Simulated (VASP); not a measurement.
Write the native input for VASP 6.6.1 that does the following.

```
Task                   : single point
Functional             : LDA
Potentials or basis    : VASP PAW LDA potentials, release 64 (In_d, P)
Cutoff                 : 400 eV
k mesh                 : 9 × 9 × 1
Occupations            : gaussian, width 0.02 eV
Spin                   : no spin polarisation
Dipole correction      : yes
Further INCAR settings : ALGO = Normal; EDIFF = 1e-06; NBANDS = 16; NELMDL = -8
```

The structure of InP lies in POSCAR:

```
InP
1.0
    4.2780000000      0.0000000000      0.0000000000
   -2.1390000000      3.7048566774      0.0000000000
    0.0000000000      0.0000000000     28.0000000000
In P
1 1
Direct
    0.3333333333      0.6666666667      0.5076607143
    0.6666666667      0.3333333333      0.4923392857
```

These files were run (other wordings do the same):

INCAR

```
SYSTEM = InP
  PREC = Accurate
  ENCUT = 400
  EDIFF = 1E-6
  ISMEAR = 0
  SIGMA = 0.02
  LREAL = .FALSE.
  LASPH = .TRUE.
  NELM = 120
  ALGO = Normal
  ISIF = 2
  LWAVE = .FALSE.
  LCHARG = .FALSE.
  LDIPOL = .TRUE.
  IDIPOL = 3
  DIPOL = 0.5 0.5 0.500
  NBANDS = 16
  GGA_COMPAT = .FALSE.
  NELMDL = -8
```

KPOINTS

```
Automatic mesh
0
G
  9 9 1
  0 0 0
```

Potentials or basis: VASP PAW LDA potentials, release 64 (In_d, P).

Command:

```console
$ cat potpaw_LDA.64/In_d/POTCAR potpaw_LDA.64/P/POTCAR > POTCAR
$ mpirun -np 1 vasp_std > vasp.out
```

It gave:

```yaml
Largest_force: 0.107 eV/Å
Band_gap_on_the_k_mesh: 0.53 eV, indirect (least direct gap 0.92 eV)
```

Caveat: spin-orbit coupling is left out, which moves the levels of the heavy elements.

It took 89 s on 1 thread of AMD EPYC 7R43 64-Core Processor (Zen 3), on a shared host, peak memory 0.28 GiB.
